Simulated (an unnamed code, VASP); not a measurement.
## InP: VASP beside the unnamed code

Contents of POSCAR:

```
InP
1.0
    0.0000000000      2.9537876348      2.9537876348
    2.9537876348      0.0000000000      2.9537876348
    2.9537876348      2.9537876348      0.0000000000
In P
1 1
Direct
    0.0000000000      0.0000000000      0.0000000000
    0.2500000000      0.2500000000      0.2500000000
```

The input INCAR.step1:

```
  PREC = Accurate
  ENCUT = 520
  ISMEAR = -1
  SIGMA = 0.02
  LREAL = False
  LASPH = True
  NELM = 150
  MAGMOM = 0 0 0 0 0 0
  LSORBIT = True
  GGA_COMPAT = False
  NBANDS = 30
  GGA = PE
  ALGO = Normal
  EDIFF = 1E-4
  LWAVE = True
  LCHARG = False
```

Contents of INCAR.step2:

```
  PREC = Accurate
  ENCUT = 520
  EDIFF = 1E-6
  ISMEAR = -1
  SIGMA = 0.02
  LREAL = False
  LASPH = True
  NELM = 150
  ALGO = Normal
  ISIF = 2
  LWAVE = False
  LCHARG = False
  MAGMOM = 0 0 0 0 0 0
  LORBIT = 11
  LSORBIT = True
  GGA_COMPAT = False
  LORBMOM = True
  METAGGA = R2SCAN
  LMIXTAU = True
  NBANDS = 30
  ISTART = 1
```

Contents of KPOINTS:

```
regular mesh
0
Gamma
  8 8 8
```

Input for the unnamed code:

```yaml
crystal:
  lattice:
    - [0.0, 2.9537876348, 2.9537876348]
    - [2.9537876348, 0.0, 2.9537876348]
    - [2.9537876348, 2.9537876348, 0.0]
  atoms:
    - { symbol: In, position: [0.0, 0.0, 0.0] }
    - { symbol: P, position: [0.25, 0.25, 0.25] }
kpoints:
  mp_grid: { grid: [8, 8, 8] }
  band_path:
    path:
      - [0.0, 0.0, 0.0]
      - [-0.5, -0.5, 0.0]
      - [-0.375, -0.375, 0.25]
      - [-0.375, 0.0, 0.375]
      - [0.0, 0.0, 0.5]
      - [-0.5, -0.25, 0.25]
    npoints: 1
hamiltonian:
  xc: r2scan
scf:
  occupations: { method: fermi_dirac, width: 0.02 }
  n_extra_bands: 8
magnetization:
  noncollinear: true
  spin_orbit: true
output:
  forces: true
  stress: true
  eigenvalues: true
```

Alike in both runs: task single point; functional r2SCAN; k mesh 8 × 8 × 8; occupations fermi-dirac, width 0.02 eV; non-collinear spin, spin-orbit coupling.

```csv
,VASP,unnamed code
version,VASP 6.6.1,unnamed code
potentials or method,"VASP PAW PBE potentials, release 64 (In_d, P)","plane waves, PAW"
plane-wave cutoff (eV),520,500
valence electrons in the cell,18,18
```

The unnamed code gave:

- pressure (GPa): -0.1

Estimate VASP's values.

pressure (GPa): -0.2.

VASP's potentials were made for PBE, not for r2SCAN. The functional is the same, so the differences come from potentials, cutoffs and numerics.

Cost of the runs:

- unnamed code: 3.3 s of wall time on 1 NVIDIA H100 GPU, with 2 threads of an AMD EPYC 7R13 (Zen 3).

Each time is that of a single run on a shared host, so it is rough. A time includes anything else that the run computed. The unnamed code was a development build.
